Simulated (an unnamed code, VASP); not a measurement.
**Two plane-wave programs on AlP**

File INCAR:

```
PREC     = Accurate       # precision mode
ENCUT    = 400            # plane-wave cutoff, eV
EDIFF    = 1E-6           # SCF threshold, eV
ISMEAR   = 0              # smearing method
SIGMA    = 0.05           # smearing width, eV
LREAL    = F              # projectors in reciprocal space
LASPH    = T              # aspherical terms in the spheres
NELM     = 120            # most SCF steps
ALGO     = Normal         # electronic algorithm
ISIF     = 2              # what is computed and relaxed
LWAVE    = F              # write WAVECAR
LCHARG   = F              # write CHGCAR
LDIPOL   = T            
IDIPOL   = 3            
DIPOL    = 0.5 0.5 0.367
GGA      = PE             # functional
IVDW     = 12             # dispersion correction
NBANDS   = 16             # bands
GGA_COMPAT= F            
NELMDL   = -8
```

File KPOINTS:

```
Automatic mesh
0
Gamma
  9 9 1
```

Contents of POSCAR:

```
AlP
1.0
    3.9263056458      0.0000000000      0.0000000000
   -1.9631528229      3.4002804323      0.0000000000
    0.0000000000      0.0000000000     17.5175017991
Al P
2 2
Direct
    0.3333333333      0.6666666667      0.2573854966
    0.6666666667      1.3333333333      0.4776652456
    0.6666666667      0.3333333333      0.2568859448
    1.0000000000      1.0000000000      0.4771656938
```

Input for the unnamed code:

```yaml
crystal:
  lattice:
    - [3.9263056458, 0.0, 0.0]
    - [-1.9631528229, 3.4002804323, 0.0]
    - [0.0, 0.0, 17.5175017991]
  atoms:
    - { symbol: Al, position: [0.3333333333, 0.6666666667, 0.2573854966] }
    - { symbol: P, position: [0.6666666667, 0.3333333333, 0.2568859448] }
    - { symbol: Al, position: [0.6666666667, 1.3333333333, 0.4776652456] }
    - { symbol: P, position: [1.0, 1.0, 0.4771656938] }
basis:
  ecutwfc: 420
kpoints:
  mp_grid: { grid: [9, 9, 1] }
hamiltonian:
  xc: pbe
  pseudopotentials: { kind: paw, paw: { folder: soft_1 } }
  dispersion: d3bj
scf:
  occupations: { method: gaussian, width: 0.05 }
output:
  forces: true
  eigenvalues: true
  write_density: true
  write_potential: true
  elf: true
  volumetric_format: npy
efield:
  axis: 3
  dipole_correction: true
  ramp_width: 0.04
```

Alike in both runs: task single point; functional PBE; dispersion D3(BJ); k mesh 9 × 9 × 1; occupations gaussian, width 0.05 eV; no spin polarisation.

|  | VASP | unnamed code |
| --- | --- | --- |
| version | VASP 6.6.1 | unnamed code |
| potentials or method | VASP PAW PBE potentials, release 64 (Al, P), cutoff 400 eV | scalar-relativistic, plane waves, PAW |
| valence electrons in the cell | 16 | 16 |

VASP gave:

```
gap on the k mesh at the Fermi level (eV) : 2.02
least direct gap on the mesh (eV)         : 2.23
rms of the force components (eV/Å)        : 0.074
```

What did the unnamed code give for the same quantities?

gap on the k mesh at the Fermi level (eV): 2.01; least direct gap on the mesh (eV): 2.23; rms of the force components (eV/Å): 0.074.

The unnamed code's warnings: xc potential rough in thin density.

Run times:

- unnamed code: 5.3 s of wall time on 1 thread of an Arm Neoverse V1, started by `dft run input.yaml --threads 1 --pin off --max-ram 3072MiB --backend cpu --events-out ev --progress --plain --runs-dir out`.

Each time is that of a single run on a host shared with other jobs, which can slow it. A run may also have computed things that aren't shown. The unnamed code was a development build.
